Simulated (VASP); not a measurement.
# SnGeH2 in VASP: single point with PBE

Aim: the single point of SnGeH2 with PBE.

All numbers are computed with VASP 6.6.1; they aren't measurements. Logs are shortened: lines on timing, memory, paths and dates and some standing lists are left out, and cuts for length are marked.

## 1. The cell of the first run

The cell holds a slab with vacuum, 4 atoms: a = 4.340 Å, b = 4.324 Å, c = 31.866 Å, α = 90.00°, β = 90.00°, γ = 120.12°.

## 2. Single point, PBE (uniaxial y strain -0.5%)

INCAR reads:

```
  ALGO = Normal
  DIPOL = 0.5 0.5 0.312
  EDIFF = 1E-6
  ENCUT = 410
  GGA = PE
  GGA_COMPAT = F
  IDIPOL = 3
  ISIF = 2
  ISMEAR = -1
  LASPH = T
  LCHARG = T
  LDIPOL = T
  LELF = T
  LREAL = F
  LVACPOTAV = T
  LVHAR = T
  LWAVE = F
  NBANDS = 23
  NELM = 120
  NELMDL = -8
  PREC = Accurate
  SIGMA = 0.02
```

KPOINTS reads:

```
k-points
0
Gamma
  12 12 1
```

POSCAR reads:

```
SnGeH2
1.0
    4.3404104443      0.0000000000      0.0000000000
   -2.1702052222      3.7401111791      0.0000000000
    0.0000000000      0.0000000000     31.8662666640
Ge Sn H
1 1 2
Direct
    0.3330181655      0.6660363311      0.3261035842
    0.6668794900      0.3337589799      0.3015020762
    0.3330403939      0.6660807877      0.3743088278
    0.6670619506      0.3341239013      0.2475101908
```

Potentials or basis: VASP PAW PBE potentials, release 64 (Ge_d, Sn_d, H).

The run is started by

```sh
$ cat potpaw_PBE.64/Ge_d/POTCAR potpaw_PBE.64/Sn_d/POTCAR potpaw_PBE.64/H/POTCAR > POTCAR
$ mpirun -np 1 vasp_std > vasp.out
```

OUTCAR:

```text
EDIFF = 1E-6
   ENCUT = 410
   GGA = PE
   ISIF = 2
   ISMEAR = -1
   LASPH = T
   LREAL = F
   NELM = 120
   NELMDL = -8
   PREC = Accurate

 ion  position               nearest neighbor table
   1  0.333  0.666  0.326-   3 1.54   2 2.62   2 2.62   2 2.62
   2  0.667  0.334  0.302-   4 1.72   1 2.62   1 2.62   1 2.62
   3  0.333  0.666  0.374-   1 1.54
   4  0.667  0.334  0.248-   2 1.72

  Warning from LATTYP: Monoclinic adjustment (A1->A3, A2->A1, A3->A2)!
  LATTYP: Found a base centered orthorhombic cell.
 ALAT       =     4.3404104443
 B/A-ratio  =     1.7233905535
 C/A-ratio  =     7.3417634284

  Lattice vectors:

 A1 = (   2.1702052222,  -3.7401111791,   0.0000000000)
 A2 = (   2.1702052221,   3.7401111791,   0.0000000000)
 A3 = (   0.0000000000,   0.0000000000,  31.8662666640)

Analysis of symmetry for initial positions (statically):
=====================================================================
 Subroutine PRICEL returns:
 Original cell was already a primitive cell.

 Routine SETGRP: Setting up the symmetry group for a
 base centered orthorhombic supercell.

 Subroutine GETGRP returns: Found  2 space group operations
 (whereof  2 operations were pure point group operations)
 out of a pool of  8 trial point group operations.

The static configuration has the point symmetry C_1h.

Analysis of symmetry for dynamics (positions and initial velocities):
=====================================================================
 Subroutine PRICEL returns:
 Original cell was already a primitive cell.

 Routine SETGRP: Setting up the symmetry group for a
 base centered orthorhombic supercell.

 Subroutine GETGRP returns: Found  2 space group operations
 (whereof  2 operations were pure point group operations)
 out of a pool of  8 trial point group operations.

The dynamic configuration has the point symmetry C_1h.

 Subroutine INISYM returns: Found  2 space group operations
 (whereof  2 operations are pure point group operations),
 and found     1 'primitive' translations

----------------------------------------------------------------------------------------

                                     Primitive cell

  volume of cell :     517.3048

  direct lattice vectors                    reciprocal lattice vectors
     4.340410444  0.000000000  0.000000000     0.230392958  0.133685865  0.000000000
    -2.170205222  3.740111179  0.000000000     0.000000000  0.267371731  0.000000000
     0.000000000  0.000000000 31.866266664     0.000000000  0.000000000  0.031381147

  length of vectors
     4.340410444  4.324144116 31.866266664     0.266369716  0.267371731  0.031381147

  position of ions in fractional coordinates (direct lattice)
     0.333018166  0.666036331  0.326103584
     0.666879490  0.333758980  0.301502076
     0.333040394  0.666080788  0.374308828
     0.667061951  0.334123901  0.247510191

  ion indices of the primitive-cell ions
   primitive index   ion index
                 1           1
                 2           2
                 3           3
                 4           4

----------------------------------------------------------------------------------------

 KPOINTS: k-points

Automatic generation of k-mesh.
 Grid dimensions read from file:
 generate k-points for:   12   12    1

 Generating k-lattice:

  Cartesian coordinates                     Fractional coordinates (reciprocal lattice)
     0.019199413  0.011140489  0.000000000     0.083333333 -0.000000000  0.000000000
     0.000000000  0.022280978  0.000000000     0.000000000  0.083333333  0.000000000
     0.000000000  0.000000000  0.031381147     0.000000000  0.000000000  1.000000000

  Length of vectors
     0.022197476  0.022280978  0.031381147

  Shift w.r.t. Gamma in fractional coordinates (k-lattice)
     0.000000000  0.000000000  0.000000000

 Subroutine IBZKPT returns following result:
 ===========================================

 Found     43 irreducible k-points:

 Following reciprocal coordinates:
            Coordinates               Weight
  0.000000  0.000000  0.000000      1.000000
  0.083333 -0.000000  0.000000      4.000000
  0.166667 -0.000000  0.000000      4.000000
  0.250000  0.000000  0.000000      4.000000
  0.333333 -0.000000  0.000000      4.000000
  0.416667  0.000000  0.000000      4.000000
[... 16 lines left out ...]
  0.333333  0.166667  0.000000      4.000000
  0.416667  0.166667  0.000000      4.000000
 [... further k-points ...]
   k-points           NKPTS =     43   k-points in BZ     NKDIM =     43   number of bands    NBANDS=     23
   number of dos      NEDOS =    301   number of ions     NIONS =      4
   total plane-waves  NPLWV = 189000
   dimension x,y,z NGX =    30 NGY =   30 NGZ =  210
   dimension x,y,z NGXF=    60 NGYF=   60 NGZF=  420
   ions per type =               1   1   2
   NGX,Y,Z   is equivalent  to a cutoff of  11.49, 11.53, 10.96 a.u.
   NGXF,Y,Z  is equivalent  to a cutoff of  22.98, 23.07, 21.91 a.u.
 SYSTEM =  unknown system
   PREC   = accura    normal or accurate (medium, high low for compatibility)
   ISTART =      0    job   : 0-new  1-cont  2-samecut
   ICHARG =      2    charge: 1-file 2-atom 10-const
   ISPIN  =      1    spin polarized calculation?
   LNONCOLLINEAR =      F non collinear calculations
   LSORBIT =      F    spin-orbit coupling
   LASPH  =      T    aspherical Exc in radial PAW
   ENCUT  =  410.0 eV  30.13 Ry    5.49 a.u.   7.17  7.14 52.61*2*pi/ulx,y,z
   NELM   =    120;   NELMIN=  2; NELMDL= -8     # of ELM steps
   EDIFF  = 0.1E-05   stopping-criterion for ELM
   LREAL  =      F    real-space projection
   EDIFFG = 0.1E-04   stopping-criterion for IOM
   NSW    =      0    number of steps for IOM
   IBRION =     -1    ionic relax: 0-MD 1-quasi-New 2-CG
   NFREE  =      0    steps in history (QN), initial steepest desc. (CG)
   ISIF   =      2    stress and relaxation
   ISYM   =      2    0-nonsym 1-usesym 2-fastsym
   POTIM  = 0.5000    time-step for ionic-motion
   TEBEG  =    0.0;   TEEND  =   0.0 temperature during run
   PSTRESS=    0.0 pullay stress
   NELECT =      30.0000    total number of electrons
   NUPDOWN=      -1.0000    fix difference up-down
   EMIN   =  10.00;   EMAX   =-10.00  energy-range for DOS
   EFERMI =   0.00;   METHOD = LEGACY
   ISMEAR =    -1;   SIGMA  =   0.02  broadening in eV -4-tet -1-fermi 0-gaus
   EFERMI_NEDOS =   21; number of points for ismear=-14 and -15
   IALGO  =     38    algorithm
   IMIX   =      4    mixing-type and parameters
     AMIX     =   0.40;   BMIX     =  1.00
     AMIX_MAG =   1.60;   BMIX_MAG =  1.00
  volume/ion in A,a.u.               =     129.33       872.74
  Fermi-wavevector in a.u.,A,eV,Ry     =   0.633675  1.197472  5.463334  0.401544
  Thomas-Fermi vector in A             =   1.697411
   LORBIT       =      0    0 simple, 1 ext, 2 COOP (PROOUT), +10 PAW based schemes
   GGA     = PE    functional components
   LHFCALC =     F    Hartree Fock is set to
   AEXX    =    0.0000 exact exchange contribution
   IVDW    =     0    specifies the selected vdW correction
   LEPSILON=     F    determine dielectric tensor
   LRPA    =     F    only Hartree local field effects (RPA)
 non-spin polarized calculation
  energy-cutoff  :      410.00
  volume of cell :      517.30
 maximum number of plane-waves:      9808
 NGX is ok and might be reduce to    30
   NGX = 15   NGY = 15   NGZ =105

 dipolmoment           0.000000      0.000000      0.001775 electrons x Angstroem

 number of electron      29.9999993 magnetization

 dipolmoment           0.000000      0.000000     -0.017378 electrons x Angstroem

 Free energy of the ion-electron system (eV)
  ---------------------------------------------------
  ext. energy  EPLUGINS =         0.00000000
  ---------------------------------------------------
  free energy    TOTEN  =       -14.44627051 eV

  energy without entropy =      -14.44627051  energy(sigma->0) =      -14.44627051

 E-fermi :  -3.3472     XC(G=0):  -1.5974

 val. band max:       -3.7426121271   @ k =   0.0000   0.0000   0.0000
 cond. band min:      -2.9494930369   @ k =   0.0000   0.0000   0.0000
 fundamental gap:      0.7931190901
 Fermi energy:        -3.3471583049

 k-point     1 :       0.0000    0.0000    0.0000
  band No.  band energies     occupation
      1     -27.6998      2.00000
      2     -27.6994      2.00000
      3     -27.6829      2.00000
      4     -27.6411      2.00000
      5     -27.6409      2.00000
      6     -24.6597      2.00000
[... 15 lines left out ...]
     22       1.2407      0.00000
     23       1.6361      0.00000

 k-point     2 :       0.0833   -0.0000    0.0000
  band No.  band energies     occupation
      1     -27.6999      2.00000
      2     -27.6994      2.00000
      3     -27.6829      2.00000
      4     -27.6410      2.00000
      5     -27.6407      2.00000
      6     -24.6602      2.00000
[... 15 lines left out ...]
     22       1.2991      0.00000
     23       1.6771      0.00000

 k-point     3 :       0.1667   -0.0000    0.0000
  band No.  band energies     occupation
      1     -27.7001      2.00000
      2     -27.6997      2.00000
      3     -27.6831      2.00000
      4     -27.6408      2.00000
      5     -27.6403      2.00000
      6     -24.6613      2.00000
[... 15 lines left out ...]
     22       1.4517      0.00000
     23       1.7837      0.00000
[... 495 lines left out ...]
 k-point    23 :       0.3333    0.1667    0.0000
  band No.  band energies     occupation
      1     -27.7035      2.00000
      2     -27.6976      2.00000
      3     -27.6841      2.00000
      4     -27.6404      2.00000
      5     -27.6386      2.00000
      6     -24.6629      2.00000
[... 15 lines left out ...]
     22       3.0979      0.00000
     23       3.2919      0.00000

 k-point    24 :       0.4167    0.1667    0.0000
  band No.  band energies     occupation
      1     -27.7038      2.00000
      2     -27.6975      2.00000
      3     -27.6842      2.00000
      4     -27.6404      2.00000
      5     -27.6385      2.00000
      6     -24.6630      2.00000
[... 15 lines left out ...]
     22       3.6430      0.00000
     23       3.7422      0.00000

 [... further k-points ...]

------------------------ aborting loop because EDIFF is reached ----------------------------------------

 vacuum level on the upper side and lower side of the slab       (xc-potential included)        -0.200        -0.071

  FORCE on cell =-STRESS in cart. coord.  units (eV):
  Direction    XX          YY          ZZ          XY          YZ          ZX
  --------------------------------------------------------------------------------------
  -------------------------------------------------------------------------------------
  Total        0.6810624      0.8268745      0.5852020     -0.0000000     -0.0028540      0.0000000
  in kB        2.1093615      2.5609653      1.8124661     -0.0000000     -0.0088394      0.0000000
  external PRESSURE =       2.1609310 kB  Pullay stress =       0.0000000 kB

 VOLUME and BASIS-vectors are now :
 -----------------------------------------------------------------------------
  energy-cutoff  :      410.00
  volume of cell :      517.30
      direct lattice vectors                 reciprocal lattice vectors
     4.340410444  0.000000000  0.000000000     0.230392958  0.133685865  0.000000000
    -2.170205222  3.740111179  0.000000000     0.000000000  0.267371731  0.000000000
     0.000000000  0.000000000 31.866266664     0.000000000  0.000000000  0.031381147

 POSITION                                       TOTAL-FORCE (eV/Angst)
 -----------------------------------------------------------------------------------
     -0.00000      2.49105     10.39170         0.000000     -0.004515     -0.084704
      2.17021      1.24830      9.60775        -0.000000      0.003756      0.013895
      0.00000      2.49122     11.92782        -0.000000      0.000470      0.229801
      2.17021      1.24966      7.88723        -0.000000      0.000290     -0.158992
 -----------------------------------------------------------------------------------
    total drift:                               -0.000001     -0.000588      0.002052

  FREE ENERGIE OF THE ION-ELECTRON SYSTEM (eV)
  ---------------------------------------------------
  free  energy   TOTEN  =       -14.4462705108 eV

  energy  without entropy=      -14.4462705107  energy(sigma->0) =      -14.44627051

 vacuum level on the upper side and lower side of the slab         1.029         1.222
```

Wall time 10 min (1 thread of Oxide Virtual Turin-like, shared host); peak memory 0.67 GiB.

What came out:

```
Free energy                            : -14.4463 eV
Largest force                          : 0.230 eV/Å
Band gap on the k mesh                 : 0.79 eV
Ionisation potential of the upper face : 4.77 eV
```

Forces on the atoms (eV/Å):
```
Ge   0.000 -0.005 -0.085
Sn   0.000  0.004  0.014
H    0.000  0.000  0.230
H    0.000  0.000 -0.159
```

Caveat: the cell differs from its parent crystal (uniaxial y strain -0.5%); spin-orbit coupling is left out, which moves the levels of the heavy elements.
